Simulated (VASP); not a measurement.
# MoH6 (C2/m) in VASP: relaxation of cell and atoms with PBE

Aim: the relaxation of cell and atoms of MoH6 with PBE.

All numbers are computed with VASP 6.6.1; they aren't measurements. Logs are shortened: lines on timing, memory, paths and dates and some standing lists are left out, and cuts for length are marked.

## (1) The cell of the first run

It takes space group C2/m (No. 12, monoclinic). The conventional cell has a = 4.852 Å, b = 6.237 Å, c = 5.038 Å, α = 90.00°, β = 117.57°, γ = 90.00°. Within 1.4 Å of H (site symmetry 1) lie 2 H at 1.08 to 1.28 Å. Within 2.6 Å of H (site symmetry 2/m) lie 6 H at 1.97 to 2.52 Å and 2 Mo at 2.43 Å. H (site symmetry 2/m) has 4 H at 1.08 Å within 1.4 Å. Mo (site symmetry 2/m) has 8 H at 1.91 to 2.56 Å within 2.6 Å.

The cell was generated, and may not be a known phase.

## (2) Relaxation of cell and atoms, PBE

INCAR reads:

```
SYSTEM = MoH6
ALGO = Normal
EDIFF = 1E-7
EDIFFG = -0.08
ENCUT = 500
GGA = PE
GGA_COMPAT = .False.
IBRION = 2
ISIF = 3
ISMEAR = 0
LASPH = .True.
LCHARG = .False.
LREAL = .False.
LWAVE = .False.
NELM = 120
NELMIN = 4
NSW = 36
PREC = Accurate
SIGMA = 0.15
```

KPOINTS reads:

```
k-points
0
Gamma
  3 3 3
  0 0 0
```

POSCAR reads:

```
MoH6
1.0
    2.4262254600     -3.1183333600      0.0000000000
    2.4262254600      3.1183333600      0.0000000000
   -2.3321422700      0.0000000000      4.4659178400
H Mo
6 1
Direct
    0.4886971100      0.2841846800      0.8070598200
    0.7158153200      0.5113028900      0.1929401800
    0.5113028900      0.7158153200      0.1929401800
    0.2841846800      0.4886971100      0.8070598200
    0.5000000000      0.5000000000      0.5000000000
    0.5000000000      0.5000000000      0.0000000000
    0.0000000000      0.0000000000      0.5000000000
```

Potentials or basis: VASP PAW PBE potentials, release 64 (H, Mo_sv).

On the command line:

```sh
cat potpaw_PBE.64/H/POTCAR potpaw_PBE.64/Mo_sv/POTCAR > POTCAR
mpirun -np 1 vasp_std > vasp.out
```

OUTCAR:

```text
SYSTEM = MoH6
   EDIFF = 1E-7
   EDIFFG = -0.08
   ENCUT = 500
   GGA = PE
   IBRION = 2
   ISIF = 3
   ISMEAR = 0
   LASPH = .True.
   LREAL = .False.
   NELM = 120
   NELMIN = 4
   NSW = 36
   PREC = Accurate

 ion  position               nearest neighbor table
   1  0.489  0.284  0.807-   7 1.91
   2  0.716  0.511  0.193-   7 1.91
   3  0.511  0.716  0.193-   7 1.91
   4  0.284  0.489  0.807-   7 1.91
   5  0.500  0.500  0.500-
   6  0.500  0.500  0.000-
   7  0.000  0.000  0.500-   1 1.91   2 1.91   3 1.91   4 1.91

  LATTYP: Found a base centered monoclinic cell.
 ALAT       =     4.8524509200
 B/A-ratio  =     1.2852611645
 C/A-ratio  =     1.0382763771
 COS(beta)  =    -0.4628933227

  Lattice vectors:

 A1 = (   2.4262254600,  -3.1183333600,   0.0000000000)
 A2 = (   2.4262254600,   3.1183333600,   0.0000000000)
 A3 = (  -2.3321422700,   0.0000000000,   4.4659178400)

Analysis of symmetry for initial positions (statically):
=====================================================================
 Subroutine PRICEL returns:
 Original cell was already a primitive cell.

 Routine SETGRP: Setting up the symmetry group for a
 base centered monoclinic supercell.

 Subroutine GETGRP returns: Found  4 space group operations
 (whereof  4 operations were pure point group operations)
 out of a pool of  4 trial point group operations.

The static configuration has the point symmetry C_2h.

Analysis of symmetry for dynamics (positions and initial velocities):
=====================================================================
 Subroutine PRICEL returns:
 Original cell was already a primitive cell.

 Routine SETGRP: Setting up the symmetry group for a
 base centered monoclinic supercell.

 Subroutine GETGRP returns: Found  4 space group operations
 (whereof  4 operations were pure point group operations)
 out of a pool of  4 trial point group operations.

The dynamic configuration has the point symmetry C_2h.

 Subroutine INISYM returns: Found  4 space group operations
 (whereof  4 operations are pure point group operations),
 and found     1 'primitive' translations

----------------------------------------------------------------------------------------

                                     Primitive cell

  volume of cell :      67.5763

  direct lattice vectors                    reciprocal lattice vectors
     2.426225460 -3.118333360  0.000000000     0.206081425 -0.160342062  0.107617565
     2.426225460  3.118333360  0.000000000     0.206081425  0.160342062  0.107617565
    -2.332142270  0.000000000  4.465917840     0.000000000  0.000000000  0.223918136

  length of vectors
     3.951021757  3.951021757  5.038185161     0.282419317  0.282419317  0.223918136

  position of ions in fractional coordinates (direct lattice)
     0.488697110  0.284184680  0.807059820
     0.715815320  0.511302890  0.192940180
     0.511302890  0.715815320  0.192940180
     0.284184680  0.488697110  0.807059820
     0.500000000  0.500000000  0.500000000
     0.500000000  0.500000000  0.000000000
     1.000000000  1.000000000  0.500000000

  ion indices of the primitive-cell ions
   primitive index   ion index
                 1           1
                 2           2
                 3           3
                 4           4
                 5           5
                 6           6
                 7           7

----------------------------------------------------------------------------------------

 KPOINTS: k-points

Automatic generation of k-mesh.
 Grid dimensions read from file:
 generate k-points for:    3    3    3

 Generating k-lattice:

  Cartesian coordinates                     Fractional coordinates (reciprocal lattice)
     0.068693808 -0.053447354  0.035872522     0.333333333  0.000000000  0.000000000
     0.068693808  0.053447354  0.035872522     0.000000000  0.333333333  0.000000000
     0.000000000  0.000000000  0.074639379     0.000000000  0.000000000  0.333333333

  Length of vectors
     0.094139772  0.094139772  0.074639379

  Shift w.r.t. Gamma in fractional coordinates (k-lattice)
     0.000000000  0.000000000  0.000000000

 Subroutine IBZKPT returns following result:
 ===========================================

 Found     10 irreducible k-points:

 Following reciprocal coordinates:
            Coordinates               Weight
  0.000000  0.000000  0.000000      1.000000
  0.333333  0.000000  0.000000      4.000000
  0.333333  0.333333  0.000000      2.000000
 -0.333333  0.333333  0.000000      2.000000
  0.000000  0.000000  0.333333      2.000000
  0.333333  0.000000  0.333333      4.000000
 -0.333333  0.000000  0.333333      4.000000
  0.333333  0.333333  0.333333      2.000000
 -0.333333  0.333333  0.333333      4.000000
 -0.333333 -0.333333  0.333333      2.000000
   k-points           NKPTS =     10   k-points in BZ     NKDIM =     10   number of bands    NBANDS=     14
   number of dos      NEDOS =    301   number of ions     NIONS =      7
   total plane-waves  NPLWV =  36000
   dimension x,y,z NGX =    30 NGY =   30 NGZ =   40
   dimension x,y,z NGXF=    60 NGYF=   60 NGZF=   80
   ions per type =               6   1
   NGX,Y,Z   is equivalent  to a cutoff of  12.62, 12.62, 13.20 a.u.
   NGXF,Y,Z  is equivalent  to a cutoff of  25.25, 25.25, 26.40 a.u.
 SYSTEM =  MoH6
   PREC   = accura    normal or accurate (medium, high low for compatibility)
   ISTART =      0    job   : 0-new  1-cont  2-samecut
   ICHARG =      2    charge: 1-file 2-atom 10-const
   ISPIN  =      1    spin polarized calculation?
   LNONCOLLINEAR =      F non collinear calculations
   LSORBIT =      F    spin-orbit coupling
   LASPH  =      T    aspherical Exc in radial PAW
   ENCUT  =  500.0 eV  36.75 Ry    6.06 a.u.   7.20  7.20  9.19*2*pi/ulx,y,z
   NELM   =    120;   NELMIN=  4; NELMDL= -5     # of ELM steps
   EDIFF  = 0.1E-06   stopping-criterion for ELM
   LREAL  =      F    real-space projection
   EDIFFG = -.8E-01   stopping-criterion for IOM
   NSW    =     36    number of steps for IOM
   IBRION =      2    ionic relax: 0-MD 1-quasi-New 2-CG
   NFREE  =      1    steps in history (QN), initial steepest desc. (CG)
   ISIF   =      3    stress and relaxation
   ISYM   =      2    0-nonsym 1-usesym 2-fastsym
   POTIM  = 0.5000    time-step for ionic-motion
   TEBEG  =    0.0;   TEEND  =   0.0 temperature during run
   PSTRESS=    0.0 pullay stress
   NELECT =      20.0000    total number of electrons
   NUPDOWN=      -1.0000    fix difference up-down
   EMIN   =  10.00;   EMAX   =-10.00  energy-range for DOS
   EFERMI =   0.00;   METHOD = LEGACY
   ISMEAR =     0;   SIGMA  =   0.15  broadening in eV -4-tet -1-fermi 0-gaus
   EFERMI_NEDOS =   21; number of points for ismear=-14 and -15
   IALGO  =     38    algorithm
   IMIX   =      4    mixing-type and parameters
     AMIX     =   0.40;   BMIX     =  1.00
     AMIX_MAG =   1.60;   BMIX_MAG =  1.00
  volume/ion in A,a.u.               =       9.65        65.15
  Fermi-wavevector in a.u.,A,eV,Ry     =   1.090988  2.061669 16.194404  1.190255
  Thomas-Fermi vector in A             =   2.227224
   LORBIT       =      0    0 simple, 1 ext, 2 COOP (PROOUT), +10 PAW based schemes
   GGA     = PE    functional components
   LHFCALC =     F    Hartree Fock is set to
   AEXX    =    0.0000 exact exchange contribution
   IVDW    =     0    specifies the selected vdW correction
   LEPSILON=     F    determine dielectric tensor
   LRPA    =     F    only Hartree local field effects (RPA)
 conjugate gradient relaxation of ions
 non-spin polarized calculation
 Gauss-broadening in eV      SIGMA  =   0.15
  energy-cutoff  :      500.00
  volume of cell :       67.58
 maximum number of plane-waves:      1723
 NGX is ok and might be reduce to    30

--------------------------------------- Ionic step        1  -------------------------------------------

 number of electron      20.0000001 magnetization

 Free energy of the ion-electron system (eV)
  ---------------------------------------------------
  ext. energy  EPLUGINS =         0.00000000
  ---------------------------------------------------
  free energy    TOTEN  =       -22.92879377 eV

  energy without entropy =      -22.86035557  energy(sigma->0) =      -22.89457467

------------------------ aborting loop because EDIFF is reached ----------------------------------------

  FORCE on cell =-STRESS in cart. coord.  units (eV):
  Direction    XX          YY          ZZ          XY          YZ          ZX
  --------------------------------------------------------------------------------------
  -------------------------------------------------------------------------------------
  Total      -10.3816613     -4.3539357     -0.2963461      0.0000000      0.0000000     -2.4876873
  in kB     -246.1404662   -103.2281573     -7.0261164      0.0000000      0.0000000    -58.9809754
  external PRESSURE =    -118.7982467 kB  Pullay stress =       0.0000000 kB
[... 104 lines left out ...]
  FREE ENERGIE OF THE ION-ELECTRON SYSTEM (eV)
  ---------------------------------------------------
  free  energy   TOTEN  =       -24.8139281888 eV

  energy  without entropy=      -24.7778376565  energy(sigma->0) =      -24.79588292

 E-fermi :   3.1928     XC(G=0):  -9.7668

 val. band max:        3.1103560809   @ k =   0.0000   0.0000   0.0000
 cond. band min:       3.2061531363   @ k =  -0.3333   0.0000   0.3333
 fundamental gap:      0.0957970554
 Fermi energy:         3.1927842594

 k-point     1 :       0.0000    0.0000    0.0000
  band No.  band energies     occupation
      1     -57.5246      2.00000
      2     -31.8566      2.00000
      3     -31.6091      2.00000
      4     -31.5906      2.00000
      5      -8.1025      2.00000
      6      -2.4733      2.00000
      7      -0.9023      2.00000
      8      -0.0694      2.00000
      9       2.3991      2.00000
     10       2.8266      1.99944
     11       3.1104      1.56292
     12       4.5040      0.00000
     13       5.8919      0.00000
     14      11.6346      0.00000
[... 139 lines left out ...]
      1     -57.5132      2.00000
      2     -31.8790      2.00000
      3     -31.7116      2.00000
      4     -31.6312      2.00000
      5      -5.9458      2.00000
      6      -2.8900      2.00000
      7      -1.6808      2.00000
      8      -0.4305      2.00000
      9       1.0664      2.00000
     10       2.8502      1.99876
     11       4.7796      0.00000
     12       5.2220      0.00000
     13       5.5234      0.00000
     14       8.2164      0.00000

[... ionic steps 4 to 32 ...]

--------------------------------------- Ionic step       33  -------------------------------------------

 number of electron      19.9999999 magnetization

------------------------ aborting loop because EDIFF is reached ----------------------------------------
[... 77 lines left out ...]
--------------------------------------- Ionic step       35  -------------------------------------------

 number of electron      19.9999999 magnetization

 Free energy of the ion-electron system (eV)
  ---------------------------------------------------
  ext. energy  EPLUGINS =         0.00000000
  ---------------------------------------------------
  free energy    TOTEN  =       -28.35623775 eV

  energy without entropy =      -28.32201658  energy(sigma->0) =      -28.33912717

 E-fermi :   5.1432     XC(G=0): -10.8500

 val. band max:        4.9987332930   @ k =   0.0000   0.0000   0.3333
 cond. band min:       5.1617893816   @ k =   0.0000   0.0000   0.0000
 fundamental gap:      0.1630560886
 Fermi energy:         5.1432399334

 k-point     1 :       0.0000    0.0000    0.0000
  band No.  band energies     occupation
      1     -56.0079      2.00000
      2     -30.2778      2.00000
      3     -29.9249      2.00000
      4     -29.8967      2.00000
      5      -6.2591      2.00000
      6      -0.9544      2.00000
      7      -0.8570      2.00000
      8       1.2669      2.00000
      9       5.1618      0.86117
     10       5.2138      0.50601
     11       6.3075      0.00000
     12       7.1555      0.00000
     13       9.7503      0.00000
     14      11.2829      0.00000
[... 185 lines left out ...]
  FREE ENERGIE OF THE ION-ELECTRON SYSTEM (eV)
  ---------------------------------------------------
  free  energy   TOTEN  =       -28.3562377491 eV

  energy  without entropy=      -28.3220165820  energy(sigma->0) =      -28.33912717

 reached required accuracy - stopping structural energy minimisation
```

It took 6.2 min on 1 thread of Intel Xeon 8481C, shared host; peak memory 0.2 GiB.

What came out:

| Quantity | Value |
| --- | --- |
| Free energy | -28.3562 eV |
| Relaxed volume | 5.71 Å³/atom |
| Relaxed cell | a = 3.083 Å, b = 3.083 Å, c = 5.941 Å, α = 118.91°, β = 118.91°, γ = 93.46° |
| Space group after relaxing (to 0.1 Å) | C2/m (No. 12) |
| Energy gained by relaxing | 775.3 meV/atom |
| Ionic steps | 35 |
| Pressure after relaxing | -0.5 GPa |
| Largest force after relaxing | 0.070 eV/Å |
| Band gap on the k mesh | zero (filled and empty bands touch) |

Forces in eV/Å, atoms in the order of the input:
```
H    0.030  0.062  0.016
H   -0.030  0.062 -0.016
H   -0.030 -0.062 -0.016
H    0.030 -0.062  0.016
H    0.000  0.000  0.000
H    0.000  0.000  0.000
Mo   0.000  0.000  0.000
```

Step by step:
```csv
step,energy change (eV),largest force (eV/Å),pressure (GPa),volume (Å³)
1,0.0000,1.4171,-11.88,67.58
2,-1.1873,1.0176,-9.17,60.72
3,-1.8851,1.7838,-1.39,54.09
4,-1.9446,2.5241,4.43,51.26
5,-2.5230,2.3421,4.41,48.95
6,-3.2522,1.7089,14.00,41.89
7,-3.2816,1.8076,11.60,42.80
8,-3.6190,0.9877,1.91,44.35
9,-3.7301,0.4163,-6.35,46.06
10,-3.8214,0.4456,-6.02,45.34
11,-4.0603,0.5535,-4.31,43.18
12,-4.3015,0.8372,3.24,38.86
13,-4.4425,0.7605,1.70,38.58
14,-4.7822,0.5991,-0.82,37.71
15,-4.4907,0.9160,11.98,35.80
16,-4.8635,0.5843,-0.04,37.23
17,-4.8761,0.5698,1.19,36.91
18,-4.9969,0.3933,4.33,36.75
19,-5.0024,0.3844,5.44,36.69
20,-5.1829,0.2339,0.19,38.07
21,-5.2142,0.3235,-2.85,39.08
22,-5.2148,0.3046,-2.46,38.93
23,-5.2637,0.2728,0.99,38.50
24,-5.2742,0.3171,3.64,38.18
25,-5.3144,0.2397,1.73,38.81
26,-5.3413,0.1987,-2.82,40.66
27,-5.3463,0.1751,-1.67,40.15
28,-5.3702,0.1649,-0.81,40.00
29,-5.4045,0.1731,1.36,39.57
30,-5.3624,0.3197,6.15,38.51
31,-5.4028,0.2418,3.15,39.28
32,-5.4173,0.1449,1.08,39.67
33,-5.4211,0.0694,-0.95,40.06
34,-5.4212,0.0774,-0.63,40.00
35,-5.4274,0.0703,-0.51,39.96
```

Final structure:
```
CELL_PARAMETERS angstrom
2.04460 -2.24454 -0.53340
2.04460 2.24454 -0.53340
-2.99084 0.00000 5.13369
ATOMIC_POSITIONS crystal
H 0.74921 0.21864 0.75091
H 0.78136 0.25079 0.24909
H 0.25079 0.78136 0.24909
H 0.21864 0.74921 0.75091
H 0.50000 0.50000 0.50000
H 0.50000 0.50000 0.00000
Mo 0.00000 0.00000 0.50000
```

Levels at points of the mesh, in eV from the Fermi level:
```csv
k point,band 8,band 9,band 10,band 11,band 12,band 13
"(0.00, 0.00, 0.00)",-3.88,0.02,0.07,1.16,2.01,4.61
```

Caveat: the k points lie up to 0.68 Å⁻¹ apart in the final cell; the volume moved by over 15 % at a fixed basis, so the end points are rough; the relaxation stopped at a loose force limit of 0.08 eV/Å, so its end isn't a converged minimum.

The gap in the log of VASP goes by the Fermi energy; the results here count the filled bands.